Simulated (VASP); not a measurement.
# Te2Mo (P6_3/mmc) in VASP: notebook

Te2Mo is run at these levels: PBE, r2SCAN; tasks: single point.

Program: VASP 6.6.1. These are calculated values, not measurements. Logs are shortened: lines on timing, memory, paths and dates and some standing lists are left out, and cuts for length are marked.

**1. The cell of the first run**

It takes space group P6_3/mmc (No. 194, hexagonal). The conventional cell has a = 3.542 Å, b = 3.542 Å, c = 14.177 Å, α = 90.00°, β = 90.00°, γ = 120.00°. Within 3.6 Å of Mo (site symmetry -6m2) lie 6 Te at 2.72 Å and 6 Mo at 3.54 Å. Te (site symmetry 3m) has 3 Mo at 2.72 Å and 7 Te at 3.54 to 3.59 Å within 3.6 Å.

**2. Single point, PBE**

Input file INCAR:

```
PREC     = Accurate       # precision mode
ENCUT    = 520            # plane-wave cutoff, eV
EDIFF    = 1E-7           # SCF threshold, eV
ISMEAR   = 0              # smearing method
SIGMA    = 0.01           # smearing width, eV
LREAL    = F              # projectors in reciprocal space
LASPH    = T              # aspherical terms in the spheres
NELM     = 80             # most SCF steps
ALGO     = Normal         # electronic algorithm
ISIF     = 2              # what is computed and relaxed
LWAVE    = F              # write WAVECAR
LCHARG   = F              # write CHGCAR
GGA      = PE             # functional
NBANDS   = 35             # bands
```

Input file KPOINTS:

```
Automatic mesh
0
Gamma
  12 12 2
```

Input file POSCAR:

```
Te2Mo
1.0
    3.5421311163      0.0000000000      0.0000000000
   -1.7710655581      3.0675755302      0.0000000000
    0.0000000000      0.0000000000     14.1766718346
Mo Te
2 4
Direct
    0.3333333333      0.6666666667      0.2500000000
    0.6666666667      0.3333333333      0.7500000000
    0.6666666667      0.3333333333      0.3765845066
    0.6666666667      0.3333333333      0.1234154934
    0.3333333333      0.6666666667      0.8765845066
    0.3333333333      0.6666666667      0.6234154934
```

Potentials or basis: VASP PAW PBE potentials, release 64 (Mo_sv, Te).

Launch:

```console
$ cat potpaw_PBE.64/Mo_sv/POTCAR potpaw_PBE.64/Te/POTCAR > POTCAR
$ mpirun -np 1 vasp_std > vasp.out
```

OUTCAR:

```text
PREC = Accurate
   ENCUT = 520
   EDIFF = 1E-7
   ISMEAR = 0
   LREAL = F
   LASPH = T
   NELM = 80
   ISIF = 2
   GGA = PE

 ion  position               nearest neighbor table
   1  0.333  0.667  0.250-   3 2.72   4 2.72   3 2.72   4 2.72   3 2.72   4 2.72
   2  0.667  0.333  0.750-   5 2.72   6 2.72   5 2.72   6 2.72   5 2.72   6 2.72
   3  0.667  0.333  0.377-   1 2.72   1 2.72   1 2.72   4 3.59
   4  0.667  0.333  0.123-   1 2.72   1 2.72   1 2.72   3 3.59
   5  0.333  0.667  0.877-   2 2.72   2 2.72   2 2.72   6 3.59
   6  0.333  0.667  0.623-   2 2.72   2 2.72   2 2.72   5 3.59

  LATTYP: Found a hexagonal cell.
 ALAT       =     3.5421311163
 C/A-ratio  =     4.0023001321

  Lattice vectors:

 A1 = (   3.5421311163,   0.0000000000,   0.0000000000)
 A2 = (  -1.7710655581,   3.0675755302,   0.0000000000)
 A3 = (   0.0000000000,   0.0000000000,  14.1766718346)

Analysis of symmetry for initial positions (statically):
=====================================================================
 Subroutine PRICEL returns:
 Original cell was already a primitive cell.

 Routine SETGRP: Setting up the symmetry group for a
 hexagonal supercell.

 Subroutine GETGRP returns: Found 24 space group operations
 (whereof 12 operations were pure point group operations)
 out of a pool of 24 trial point group operations.

The static configuration has the point symmetry D_3d.
 The point group associated with its full space group is D_6h.

Analysis of symmetry for dynamics (positions and initial velocities):
=====================================================================
 Subroutine PRICEL returns:
 Original cell was already a primitive cell.

 Routine SETGRP: Setting up the symmetry group for a
 hexagonal supercell.

 Subroutine GETGRP returns: Found 24 space group operations
 (whereof 12 operations were pure point group operations)
 out of a pool of 24 trial point group operations.

The dynamic configuration has the point symmetry D_3d.
 The point group associated with its full space group is D_6h.

 Subroutine INISYM returns: Found 24 space group operations
 (whereof 12 operations are pure point group operations),
 and found     1 'primitive' translations

----------------------------------------------------------------------------------------

                                     Primitive cell

  volume of cell :     154.0402

[... 98 lines left out ...]
   EDIFFG = 0.1E-05   stopping-criterion for IOM
   NSW    =      0    number of steps for IOM
   IBRION =     -1    ionic relax: 0-MD 1-quasi-New 2-CG
   NFREE  =      0    steps in history (QN), initial steepest desc. (CG)
   ISIF   =      2    stress and relaxation
   ISYM   =      2    0-nonsym 1-usesym 2-fastsym
   POTIM  = 0.5000    time-step for ionic-motion
   TEBEG  =    0.0;   TEEND  =   0.0 temperature during run
   PSTRESS=    0.0 pullay stress
   NELECT =      52.0000    total number of electrons
   NUPDOWN=      -1.0000    fix difference up-down
   EMIN   =  10.00;   EMAX   =-10.00  energy-range for DOS
   EFERMI =   0.00;   METHOD = LEGACY
   ISMEAR =     0;   SIGMA  =   0.01  broadening in eV -4-tet -1-fermi 0-gaus
   EFERMI_NEDOS =   21; number of points for ismear=-14 and -15
   IALGO  =     38    algorithm
   IMIX   =      4    mixing-type and parameters
     AMIX     =   0.40;   BMIX     =  1.00
     AMIX_MAG =   1.60;   BMIX_MAG =  1.00
  volume/ion in A,a.u.               =      25.67       173.25
  Fermi-wavevector in a.u.,A,eV,Ry     =   1.139894  2.154088 17.678850  1.299359
  Thomas-Fermi vector in A             =   2.276597
   LORBIT       =      0    0 simple, 1 ext, 2 COOP (PROOUT), +10 PAW based schemes
   GGA     = PE    functional components
   LHFCALC =     F    Hartree Fock is set to
   AEXX    =    0.0000 exact exchange contribution
   IVDW    =     0    specifies the selected vdW correction
   LEPSILON=     F    determine dielectric tensor
   LRPA    =     F    only Hartree local field effects (RPA)
 non-spin polarized calculation
 Gauss-broadening in eV      SIGMA  =   0.01
  energy-cutoff  :      520.00
  volume of cell :      154.04
 maximum number of plane-waves:      4205
 NGX is ok and might be reduce to    28

 number of electron      52.0000003 magnetization

 Free energy of the ion-electron system (eV)
  ---------------------------------------------------
  ext. energy  EPLUGINS =         0.00000000
  ---------------------------------------------------
  free energy    TOTEN  =       -36.02940527 eV

  energy without entropy =      -36.02940527  energy(sigma->0) =      -36.02940527

 E-fermi :   7.9726     XC(G=0): -10.2774

 val. band max:        7.7801953490   @ k =   0.0000   0.0000   0.0000
 cond. band min:       8.5955546904   @ k =   0.2500   0.1667   0.0000
 fundamental gap:      0.8153593414
 Fermi energy:         7.9725684597

 k-point     1 :       0.0000    0.0000    0.0000
  band No.  band energies     occupation
      1     -53.0406      2.00000
      2     -53.0406      2.00000
      3     -27.1947      2.00000
      4     -27.1947      2.00000
      5     -27.0898      2.00000
      6     -27.0898      2.00000
[... 901 lines left out ...]
     34      11.2575      0.00000
     35      13.0026      0.00000

 [... further k-points ...]

------------------------ aborting loop because EDIFF is reached ----------------------------------------

  FORCE on cell =-STRESS in cart. coord.  units (eV):
  Direction    XX          YY          ZZ          XY          YZ          ZX
  --------------------------------------------------------------------------------------
  -------------------------------------------------------------------------------------
  Total        1.3960618      1.3960618      2.6697445      0.0000000     -0.0000000     -0.0000000
  in kB       14.5204827     14.5204827     27.7680955      0.0000000     -0.0000000     -0.0000000
  external PRESSURE =      18.9363536 kB  Pullay stress =       0.0000000 kB

 VOLUME and BASIS-vectors are now :
 -----------------------------------------------------------------------------
  energy-cutoff  :      520.00
  volume of cell :      154.04
      direct lattice vectors                 reciprocal lattice vectors
     3.542131116  0.000000000  0.000000000     0.282315919  0.162995172  0.000000000
    -1.771065558  3.067575530  0.000000000     0.000000000  0.325990343  0.000000000
     0.000000000  0.000000000 14.176671835     0.000000000  0.000000000  0.070538418

 POSITION                                       TOTAL-FORCE (eV/Angst)
 -----------------------------------------------------------------------------------
     -0.00000      2.04505      3.54417        -0.000000      0.000000     -0.000000
      1.77107      1.02253     10.63250         0.000000     -0.000000     -0.000000
      1.77107      1.02253      5.33871        -0.000000     -0.000000      0.213116
      1.77107      1.02253      1.74962        -0.000000     -0.000000     -0.213116
     -0.00000      2.04505     12.42705        -0.000000      0.000000      0.213116
     -0.00000      2.04505      8.83796        -0.000000      0.000000     -0.213116
 -----------------------------------------------------------------------------------
    total drift:                               -0.000000      0.000000     -0.000000

  FREE ENERGIE OF THE ION-ELECTRON SYSTEM (eV)
  ---------------------------------------------------
  free  energy   TOTEN  =       -36.0294052702 eV

  energy  without entropy=      -36.0294052702  energy(sigma->0) =      -36.02940527
```

Run time: 3.7 min. Hardware: 1 thread of Intel Xeon Platinum 8488C (Sapphire Rapids), shared host; peak memory 0.38 GiB.

Results:

- Free energy: -36.0294 eV
- Pressure: 1.9 GPa
- Largest force: 0.213 eV/Å
- Band gap on the k mesh: 0.82 eV (least direct gap 1.00 eV)

Forces in eV/Å, atoms in the order of the input:
```
Mo   0.000  0.000  0.000
Mo   0.000  0.000  0.000
Te   0.000  0.000  0.213
Te   0.000  0.000 -0.213
Te   0.000  0.000  0.213
Te   0.000  0.000 -0.213
```

Caveat: spin-orbit coupling is left out, which moves the levels of the heavy elements; this functional lacks dispersion, which binds layers or chains, so the pressure and a relaxed spacing across them are unreliable.

**3. Single point, r2SCAN**

POSCAR is that of step 2.

Input file INCAR.step1:

```
PREC = Accurate ; ENCUT = 520
ISMEAR = 0 ; SIGMA = 0.01
LREAL = False ; LASPH = True
NELM = 100 ; NBANDS = 35
GGA = PE ; ALGO = Normal
EDIFF = 1E-4 ; LWAVE = True
LCHARG = False
```

Input file INCAR.step2:

```
PREC = Accurate ; ENCUT = 520
EDIFF = 1E-6 ; ISMEAR = 0
SIGMA = 0.01 ; LREAL = False
LASPH = True ; NELM = 100
ALGO = Normal ; ISIF = 2
LWAVE = False ; LCHARG = False
METAGGA = R2SCAN ; LMIXTAU = True
NBANDS = 35 ; ISTART = 1
```

KPOINTS is that of step 2.

Potentials or basis: VASP PAW PBE potentials, release 64 (Mo_sv, Te).

Launch:

```console
$ cat potpaw_PBE.64/Mo_sv/POTCAR potpaw_PBE.64/Te/POTCAR > POTCAR
$ cp INCAR.step1 INCAR
$ mpirun -np 1 vasp_std > vasp.out
$ cp INCAR.step2 INCAR
$ mpirun -np 1 vasp_std > vasp.out
```

OUTCAR:

```text
PREC = Accurate
   ENCUT = 520
   EDIFF = 1E-6
   ISMEAR = 0
   LREAL = False
   LASPH = True
   NELM = 100
   ISIF = 2
   METAGGA = R2SCAN
   ISTART = 1

 ion  position               nearest neighbor table
   1  0.333  0.667  0.250-   3 2.72   4 2.72   3 2.72   4 2.72   3 2.72   4 2.72
   2  0.667  0.333  0.750-   5 2.72   6 2.72   5 2.72   6 2.72   5 2.72   6 2.72
   3  0.667  0.333  0.377-   1 2.72   1 2.72   1 2.72   4 3.59
   4  0.667  0.333  0.123-   1 2.72   1 2.72   1 2.72   3 3.59
   5  0.333  0.667  0.877-   2 2.72   2 2.72   2 2.72   6 3.59
   6  0.333  0.667  0.623-   2 2.72   2 2.72   2 2.72   5 3.59
[... 1122 lines left out ...]
  -------------------------------------------------------------------------------------
  Total        1.2370959      1.2370959      1.2219279      0.0000000      0.0000000      0.0000000
  in kB       12.8670731     12.8670731     12.7093098      0.0000000      0.0000000      0.0000000
  external PRESSURE =      12.8144853 kB  Pullay stress =       0.0000000 kB

 VOLUME and BASIS-vectors are now :
 -----------------------------------------------------------------------------
  energy-cutoff  :      520.00
  volume of cell :      154.04
      direct lattice vectors                 reciprocal lattice vectors
     3.542131116  0.000000000  0.000000000     0.282315919  0.162995172  0.000000000
    -1.771065558  3.067575530  0.000000000     0.000000000  0.325990343  0.000000000
     0.000000000  0.000000000 14.176671835     0.000000000  0.000000000  0.070538418

 POSITION                                       TOTAL-FORCE (eV/Angst)
 -----------------------------------------------------------------------------------
     -0.00000      2.04505      3.54417         0.000000     -0.000000      0.000000
      1.77107      1.02253     10.63250        -0.000000      0.000000      0.000000
      1.77107      1.02253      5.33871        -0.000000     -0.000000     -0.007770
      1.77107      1.02253      1.74962        -0.000000     -0.000000      0.007770
     -0.00000      2.04505     12.42705        -0.000000      0.000000     -0.007770
     -0.00000      2.04505      8.83796        -0.000000      0.000000      0.007770
 -----------------------------------------------------------------------------------
    total drift:                               -0.000000      0.000000     -0.000000

  FREE ENERGIE OF THE ION-ELECTRON SYSTEM (eV)
  ---------------------------------------------------
  free  energy   TOTEN  =      -155.6367112627 eV

  energy  without entropy=     -155.6367112627  energy(sigma->0) =     -155.63671126
```

OUTCAR.step1:

```text
PREC = Accurate
   ENCUT = 520
   ISMEAR = 0
   LREAL = False
   LASPH = True
[... 1151 lines left out ...]
      1.77107      1.02253      5.33871         0.000000     -0.000000      0.217572
      1.77107      1.02253      1.74962         0.000000     -0.000000     -0.217572
     -0.00000      2.04505     12.42705         0.000000     -0.000000      0.217572
     -0.00000      2.04505      8.83796         0.000000     -0.000000     -0.217572
 -----------------------------------------------------------------------------------
    total drift:                               -0.000000      0.000000     -0.000000

  FREE ENERGIE OF THE ION-ELECTRON SYSTEM (eV)
  ---------------------------------------------------
  free  energy   TOTEN  =       -36.0294500324 eV

  energy  without entropy=      -36.0294500324  energy(sigma->0) =      -36.02945003
```

Run time: 14 min. Hardware: 1 thread of Intel Xeon Platinum 8488C (Sapphire Rapids), shared host; peak memory 0.42 GiB.

What came out:

| Property | Result |
| --- | --- |
| Free energy | -155.6367 eV |
| Pressure | 1.3 GPa |
| Largest force | 0.008 eV/Å |
| Band gap on the k mesh | 0.93 eV (least direct gap 1.09 eV) |

Forces in eV/Å, atoms in the order of the input:
```
Mo   0.000  0.000  0.000
Mo   0.000  0.000  0.000
Te   0.000  0.000 -0.008
Te   0.000  0.000  0.008
Te   0.000  0.000 -0.008
Te   0.000  0.000  0.008
```

Caveat: the PAW data sets were made with another functional, which shifts forces and pressure a little; spin-orbit coupling is left out, which moves the levels of the heavy elements. A k mesh can miss the band edges.
